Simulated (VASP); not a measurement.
# Ga3Sb (I4/mmm) in VASP: further runs

The runs below take Ga3Sb through single point, with PBEsol.

Everything below comes from runs of VASP 6.6.1. Logs are shortened: lines on timing, memory, paths and dates and some standing lists are left out, and cuts for length are marked.

**1. The cell of the first run**

Symmetry: I4/mmm, No. 139, tetragonal system. Conventional cell: a = 4.318 Å, b = 4.318 Å, c = 9.521 Å, α = 90.00°, β = 90.00°, γ = 90.00°. Within 4.0 Å of Ga (site symmetry -4m2) lie 8 Ga at 3.05 to 3.21 Å and 4 Sb at 3.21 Å. Within 4.0 Å of Ga (site symmetry 4/mmm) lie 4 Sb at 3.05 Å and 8 Ga at 3.21 Å. Sb (site symmetry 4/mmm) has 12 Ga at 3.05 to 3.21 Å within 4.0 Å.

**2. Single point, PBEsol**

Contents of INCAR:

```
SYSTEM = Ga3Sb
PREC = Accurate
ENCUT = 520
EDIFF = 1E-6
ISMEAR = 0
SIGMA = 0.1
LREAL = .False.
LASPH = .True.
NELM = 60
ALGO = Fast
ISIF = 2
LWAVE = .False.
LCHARG = .False.
GGA = PS
NBANDS = 30
```

Contents of KPOINTS:

```
Automatic mesh
0
Gamma
  8 8 8
  0 0 0
```

Contents of POSCAR:

```
Ga3Sb
1.0
   -2.1587990000      2.1587990000      4.7604840000
    2.1587990000     -2.1587990000      4.7604840000
    2.1587990000      2.1587990000     -4.7604840000
Ga Sb
3 1
Direct
    0.7500000000      0.2500000000      0.5000000000
    0.2500000000      0.7500000000      0.5000000000
    0.5000000000      0.5000000000      0.0000000000
    0.0000000000      0.0000000000      0.0000000000
```

Potentials or basis: VASP PAW PBE potentials, release 64 (Ga_d, Sb).

Launch:

```bash
cat potpaw_PBE.64/Ga_d/POTCAR potpaw_PBE.64/Sb/POTCAR > POTCAR
mpirun -np 1 vasp_std > vasp.out
```

OUTCAR:

```text
SYSTEM = Ga3Sb
   PREC = Accurate
   ENCUT = 520
   EDIFF = 1E-6
   ISMEAR = 0
   LREAL = .False.
   LASPH = .True.
   NELM = 60
   ISIF = 2
   GGA = PS

 ion  position               nearest neighbor table
   1  0.750  0.250  0.500-   4 3.21   4 3.21   4 3.21   4 3.21
   2  0.250  0.750  0.500-   4 3.21   4 3.21   4 3.21   4 3.21
   3  0.500  0.500  0.000-   4 3.05   4 3.05   4 3.05   4 3.05
   4  0.000  0.000  0.000-   3 3.05   3 3.05   3 3.05   3 3.05   2 3.21   1 3.21   2 3.21   2 3.21
                             1 3.21   1 3.21   2 3.21   1 3.21

  LATTYP: Found a body centered tetragonal cell.
 ALAT       =     4.3175980000
 C/A-ratio  =     2.2051538842

  Lattice vectors:

 A1 = (  -2.1587990000,   2.1587990000,   4.7604840000)
 A2 = (   2.1587990000,  -2.1587990000,   4.7604840000)
 A3 = (   2.1587990000,   2.1587990000,  -4.7604840000)

Analysis of symmetry for initial positions (statically):
=====================================================================
 Subroutine PRICEL returns:
 Original cell was already a primitive cell.

 Routine SETGRP: Setting up the symmetry group for a
 body centered tetragonal supercell.

 Subroutine GETGRP returns: Found 16 space group operations
 (whereof 16 operations were pure point group operations)
 out of a pool of 16 trial point group operations.

The static configuration has the point symmetry D_4h.

Analysis of symmetry for dynamics (positions and initial velocities):
=====================================================================
 Subroutine PRICEL returns:
 Original cell was already a primitive cell.

 Routine SETGRP: Setting up the symmetry group for a
 body centered tetragonal supercell.

 Subroutine GETGRP returns: Found 16 space group operations
 (whereof 16 operations were pure point group operations)
 out of a pool of 16 trial point group operations.

The dynamic configuration has the point symmetry D_4h.

 Subroutine INISYM returns: Found 16 space group operations
 (whereof 16 operations are pure point group operations),
 and found     1 'primitive' translations

----------------------------------------------------------------------------------------

                                     Primitive cell

  volume of cell :      88.7433

  direct lattice vectors                    reciprocal lattice vectors
    -2.158799000  2.158799000  4.760484000     0.000000000  0.231610261  0.105031337
     2.158799000 -2.158799000  4.760484000     0.231610261  0.000000000  0.105031337
     2.158799000  2.158799000 -4.760484000     0.231610261  0.231610261  0.000000000

  length of vectors
     5.655354468  5.655354468  5.655354468     0.254312593  0.254312593  0.327546372

  position of ions in fractional coordinates (direct lattice)
     0.750000000  0.250000000  0.500000000
     0.250000000  0.750000000  0.500000000
     0.500000000  0.500000000  0.000000000
     0.000000000  0.000000000  0.000000000

  ion indices of the primitive-cell ions
   primitive index   ion index
                 1           1
                 2           2
                 3           3
                 4           4

----------------------------------------------------------------------------------------

 KPOINTS: Automatic mesh

Automatic generation of k-mesh.
 Grid dimensions read from file:
 generate k-points for:    8    8    8

 Generating k-lattice:

  Cartesian coordinates                     Fractional coordinates (reciprocal lattice)
     0.000000000  0.028951283  0.013128917     0.125000000  0.000000000  0.000000000
     0.028951283  0.000000000  0.013128917     0.000000000  0.125000000  0.000000000
     0.028951283  0.028951283  0.000000000     0.000000000  0.000000000  0.125000000

  Length of vectors
     0.031789074  0.031789074  0.040943297

  Shift w.r.t. Gamma in fractional coordinates (k-lattice)
     0.000000000  0.000000000  0.000000000

 Subroutine IBZKPT returns following result:
 ===========================================

 Found     59 irreducible k-points:

 Following reciprocal coordinates:
            Coordinates               Weight
  0.000000  0.000000  0.000000      1.000000
  0.125000  0.000000  0.000000      8.000000
  0.250000  0.000000  0.000000      8.000000
  0.375000  0.000000 -0.000000      8.000000
  0.500000  0.000000  0.000000      4.000000
  0.125000  0.125000  0.000000      8.000000
[... 16 lines left out ...]
  0.250000  0.125000  0.125000     16.000000
  0.375000  0.125000  0.125000      8.000000
 [... further k-points ...]
   k-points           NKPTS =     59   k-points in BZ     NKDIM =     59   number of bands    NBANDS=     30
   number of dos      NEDOS =    301   number of ions     NIONS =      4
   total plane-waves  NPLWV =  74088
   dimension x,y,z NGX =    42 NGY =   42 NGZ =   42
   dimension x,y,z NGXF=    84 NGYF=   84 NGZF=   84
   ions per type =               3   1
   NGX,Y,Z   is equivalent  to a cutoff of  12.35, 12.35, 12.35 a.u.
   NGXF,Y,Z  is equivalent  to a cutoff of  24.69, 24.69, 24.69 a.u.
 SYSTEM =  Ga3Sb
   PREC   = accura    normal or accurate (medium, high low for compatibility)
   ISTART =      0    job   : 0-new  1-cont  2-samecut
   ICHARG =      2    charge: 1-file 2-atom 10-const
   ISPIN  =      1    spin polarized calculation?
   LNONCOLLINEAR =      F non collinear calculations
   LSORBIT =      F    spin-orbit coupling
   LASPH  =      T    aspherical Exc in radial PAW
   ENCUT  =  520.0 eV  38.22 Ry    6.18 a.u.  10.52 10.52 10.52*2*pi/ulx,y,z
   NELM   =     60;   NELMIN=  2; NELMDL= -5     # of ELM steps
   EDIFF  = 0.1E-05   stopping-criterion for ELM
   LREAL  =      F    real-space projection
   EDIFFG = 0.1E-04   stopping-criterion for IOM
   NSW    =      0    number of steps for IOM
   IBRION =     -1    ionic relax: 0-MD 1-quasi-New 2-CG
   NFREE  =      0    steps in history (QN), initial steepest desc. (CG)
   ISIF   =      2    stress and relaxation
   ISYM   =      2    0-nonsym 1-usesym 2-fastsym
   POTIM  = 0.5000    time-step for ionic-motion
   TEBEG  =    0.0;   TEEND  =   0.0 temperature during run
   PSTRESS=    0.0 pullay stress
   NELECT =      44.0000    total number of electrons
   NUPDOWN=      -1.0000    fix difference up-down
   EMIN   =  10.00;   EMAX   =-10.00  energy-range for DOS
   EFERMI =   0.00;   METHOD = LEGACY
   ISMEAR =     0;   SIGMA  =   0.10  broadening in eV -4-tet -1-fermi 0-gaus
   EFERMI_NEDOS =   21; number of points for ismear=-14 and -15
   IALGO  =     68    algorithm
   IMIX   =      4    mixing-type and parameters
     AMIX     =   0.40;   BMIX     =  1.00
     AMIX_MAG =   1.60;   BMIX_MAG =  1.00
  volume/ion in A,a.u.               =      22.19       149.72
  Fermi-wavevector in a.u.,A,eV,Ry     =   1.295728  2.448571 22.842976  1.678911
  Thomas-Fermi vector in A             =   2.427229
   LORBIT       =      0    0 simple, 1 ext, 2 COOP (PROOUT), +10 PAW based schemes
   GGA     = PS    functional components
   LHFCALC =     F    Hartree Fock is set to
   AEXX    =    0.0000 exact exchange contribution
   IVDW    =     0    specifies the selected vdW correction
   LEPSILON=     F    determine dielectric tensor
   LRPA    =     F    only Hartree local field effects (RPA)
 non-spin polarized calculation
 RMM-DIIS sequential band-by-band and
 Gauss-broadening in eV      SIGMA  =   0.10
  energy-cutoff  :      520.00
  volume of cell :       88.74
 maximum number of plane-waves:      2416
   NGX = 21   NGY = 21   NGZ = 21

 number of electron      44.0000012 magnetization

 Free energy of the ion-electron system (eV)
  ---------------------------------------------------
  ext. energy  EPLUGINS =         0.00000000
  ---------------------------------------------------
  free energy    TOTEN  =       -14.25891319 eV

  energy without entropy =      -14.25098871  energy(sigma->0) =      -14.25495095

 E-fermi :   5.8008     XC(G=0): -10.5891

 val. band max:        5.7859851268   @ k =  -0.1250  -0.2500   0.1250
 cond. band min:       5.8027553679   @ k =  -0.2500   0.3750   0.1250
 fundamental gap:      0.0167702411
 Fermi energy:         5.8007854696

 k-point     1 :       0.0000    0.0000    0.0000
  band No.  band energies     occupation
      1      -9.0992      2.00000
      2      -9.0505      2.00000
      3      -9.0376      2.00000
      4      -8.9970      2.00000
      5      -8.9970      2.00000
      6      -8.9919      2.00000
[... 22 lines left out ...]
     29      13.4945      0.00000
     30      13.6867      0.00000

 k-point     2 :       0.1250    0.0000    0.0000
  band No.  band energies     occupation
      1      -9.0896      2.00000
      2      -9.0480      2.00000
      3      -9.0299      2.00000
      4      -9.0088      2.00000
      5      -9.0063      2.00000
      6      -8.9819      2.00000
[... 22 lines left out ...]
     29      14.3177      0.00000
     30      14.5707      0.00000

 k-point     3 :       0.2500    0.0000    0.0000
  band No.  band energies     occupation
      1      -9.0622      2.00000
      2      -9.0424      2.00000
      3      -9.0208      2.00000
      4      -9.0106      2.00000
      5      -9.0038      2.00000
      6      -8.9745      2.00000
[... 22 lines left out ...]
     29      12.4763      0.00000
     30      12.7215      0.00000

 k-point     4 :       0.3750    0.0000   -0.0000
  band No.  band energies     occupation
      1      -9.0350      2.00000
      2      -9.0288      2.00000
      3      -9.0219      2.00000
      4      -8.9884      2.00000
      5      -8.9862      2.00000
      6      -8.9714      2.00000
[... 22 lines left out ...]
     29      10.8703      0.00000
     30      11.1211      0.00000

 k-point     5 :       0.5000    0.0000    0.0000
  band No.  band energies     occupation
      1      -9.0314      2.00000
      2      -9.0294      2.00000
      3      -8.9920      2.00000
      4      -8.9777      2.00000
      5      -8.9717      2.00000
      6      -8.9706      2.00000
[... 22 lines left out ...]
     29       9.3928      0.00000
     30      12.5596      0.00000
[... 526 lines left out ...]
     29      13.7647      0.00000
     30      14.5137      0.00000

 k-point    22 :       0.1250    0.1250    0.1250
  band No.  band energies     occupation
      1      -9.0630      2.00000
      2      -9.0406      2.00000
      3      -9.0042      2.00000
      4      -9.0018      2.00000
      5      -8.9956      2.00000
      6      -8.9794      2.00000
[... 22 lines left out ...]
     29      11.5041      0.00000
     30      12.4854      0.00000

 k-point    23 :       0.2500    0.1250    0.1250
  band No.  band energies     occupation
      1      -9.0553      2.00000
      2      -9.0371      2.00000
      3      -9.0134      2.00000
      4      -8.9965      2.00000
      5      -8.9936      2.00000
      6      -8.9839      2.00000
[... 22 lines left out ...]
     29      11.4229      0.00000
     30      12.0496      0.00000

 k-point    24 :       0.3750    0.1250    0.1250
  band No.  band energies     occupation
      1      -9.0489      2.00000
      2      -9.0287      2.00000
      3      -9.0161      2.00000
      4      -9.0122      2.00000
      5      -8.9900      2.00000
      6      -8.9870      2.00000
[... 22 lines left out ...]
     29      11.8166      0.00000
     30      12.8767      0.00000

 [... further k-points ...]
[... 5 lines left out ...]
  --------------------------------------------------------------------------------------
  -------------------------------------------------------------------------------------
  Total       -1.8288501     -1.8288501     -1.9616206      0.0000000     -0.0000000      0.0000000
  in kB      -33.0181830    -33.0181830    -35.4152313      0.0000000     -0.0000000      0.0000000
  external PRESSURE =     -33.8171991 kB  Pullay stress =       0.0000000 kB

 VOLUME and BASIS-vectors are now :
 -----------------------------------------------------------------------------
  energy-cutoff  :      520.00
  volume of cell :       88.74
      direct lattice vectors                 reciprocal lattice vectors
    -2.158799000  2.158799000  4.760484000     0.000000000  0.231610261  0.105031337
     2.158799000 -2.158799000  4.760484000     0.231610261  0.000000000  0.105031337
     2.158799000  2.158799000 -4.760484000     0.231610261  0.231610261  0.000000000

 POSITION                                       TOTAL-FORCE (eV/Angst)
 -----------------------------------------------------------------------------------
      0.00000      2.15880      2.38024        -0.000000     -0.000000      0.000000
      2.15880      0.00000      2.38024         0.000000     -0.000000      0.000000
      0.00000      0.00000      4.76048        -0.000000      0.000000     -0.000000
      0.00000      0.00000      0.00000        -0.000000      0.000000     -0.000000
 -----------------------------------------------------------------------------------
    total drift:                               -0.000000      0.000000      0.000000

  FREE ENERGIE OF THE ION-ELECTRON SYSTEM (eV)
  ---------------------------------------------------
  free  energy   TOTEN  =       -14.2589131878 eV

  energy  without entropy=      -14.2509887086  energy(sigma->0) =      -14.25495095
```

Wall time 6.5 min (1 thread of Intel Xeon Platinum 8259CL at 2.50GHz (Skylake/Cascade Lake), shared host); peak memory 0.34 GiB.

What came out:

| Item | Value |
| --- | --- |
| Free energy | -14.2589 eV |
| Pressure | -3.4 GPa |
| Band gap on the k mesh | zero (bands 22 and 23 overlap by 4.43 eV) |

Stress tensor (GPa, compression positive):
```
-3.30  0.00  0.00
 0.00 -3.30  0.00
 0.00  0.00 -3.54
```

Caveat: the cell stands under tension; the PAW data sets were made with another functional, which shifts forces and pressure a little; spin-orbit coupling is left out, which moves the levels of the heavy elements.

**3. Single point, PBEsol**

Contents of INCAR:

```
SYSTEM = Ga3Sb
PREC = Accurate
ENCUT = 520
EDIFF = 1E-7
ISMEAR = 0
SIGMA = 0.1
LREAL = .False.
LASPH = .True.
NELM = 60
ALGO = Fast
ISIF = 2
LWAVE = .False.
LCHARG = .True.
GGA = PS
LELF = .True.
LVHAR = .True.
NBANDS = 30
```

Contents of KPOINTS:

```
Automatic mesh
0
Gamma
  8 8 8
  0.5 0.5 0.5
```

POSCAR is that of step 2.

Potentials or basis: VASP PAW PBE potentials, release 64 (Ga_d, Sb).

Launch:

```bash
cat potpaw_PBE.64/Ga_d/POTCAR potpaw_PBE.64/Sb/POTCAR > POTCAR
mpirun -np 1 vasp_std > vasp.out
```

Run time: 6.9 min. Hardware: 1 thread of Intel Xeon Platinum 8259CL at 2.50GHz (Skylake/Cascade Lake), shared host; peak memory 0.33 GiB.

Results (log left out):

```yaml
Free_energy: -14.2442 eV
Pressure: -3.4 GPa
Band_gap_on_the_k_mesh: zero (bands 22 and 23 overlap by 3.76 eV)
```

Stress tensor (GPa, compression positive):
```
-3.60  0.00  0.00
 0.00 -3.60  0.00
 0.00  0.00 -3.10
```

Levels at points of the mesh, in eV from the Fermi level:
```csv
k point,band 19,band 20,band 21,band 22,band 23,band 24,band 25,band 26
"(0.06, 0.06, 0.06)",-3.19,-3.07,-2.33,-1.35,-0.18,1.30,2.17,2.53
```

Caveat: the cell stands under tension; the PAW data sets were made with another functional, which shifts forces and pressure a little; spin-orbit coupling is left out, which moves the levels of the heavy elements.

**4. Single point, PBEsol**

Contents of INCAR:

```
ALGO = Fast
EDIFF = 1E-6
ENCUT = 520
GGA = PS
ISIF = 2
ISMEAR = 0
LASPH = T
LCHARG = T
LELF = T
LREAL = F
LVHAR = T
LWAVE = F
NBANDS = 30
NELM = 100
PREC = Accurate
SIGMA = 0.1
```

Contents of KPOINTS:

```
k-points
0
Gamma
  10 10 10
```

POSCAR is that of step 3.

Launch:

```bash
cat potpaw_PBE.64/Ga_d/POTCAR potpaw_PBE.64/Sb/POTCAR > POTCAR
mpirun -np 1 vasp_std > vasp.out
```

It took 7.4 min on 1 thread of Intel Xeon Platinum 8259CL at 2.50GHz (Skylake/Cascade Lake), shared host; peak memory 0.41 GiB.

It converged, with:

* Free energy: -14.2222 eV
* Pressure: -3.4 GPa
* Band gap on the k mesh: zero (bands 22 and 23 overlap by 4.18 eV)

Stress tensor (GPa, compression positive):
```
-3.27  0.00  0.00
 0.00 -3.27  0.00
 0.00  0.00 -3.52
```

Levels at points of the mesh, in eV from the Fermi level:
```
           k point  band 18  band 19  band 20  band 21  band 22  band 23  band 24  band 25  band 26  band 27
(0.00, 0.00, 0.00)    -3.83    -3.00    -1.92    -1.75    -1.75    -0.26    -0.26     0.97     1.23     4.46
(0.50, 0.00, 0.00)    -5.44    -5.04    -0.90    -0.51    -0.22     0.49     1.54     2.76     3.21     3.31
(0.50, 0.50, 0.00)    -5.68    -5.11    -4.68    -4.04    -0.65    -0.06     0.27     1.05     6.47     6.47
(0.50, 0.50, 0.50)    -3.77    -2.90    -2.90    -2.42     2.06     2.62     2.62     3.87     3.97     4.32
```

Caveat: the cell stands under tension; the PAW data sets were made with another functional, which shifts forces and pressure a little; spin-orbit coupling is left out, which moves the levels of the heavy elements.

(Continued in part 2 of 2.)

The gap in the log of VASP goes by the Fermi energy; the results here count the filled bands.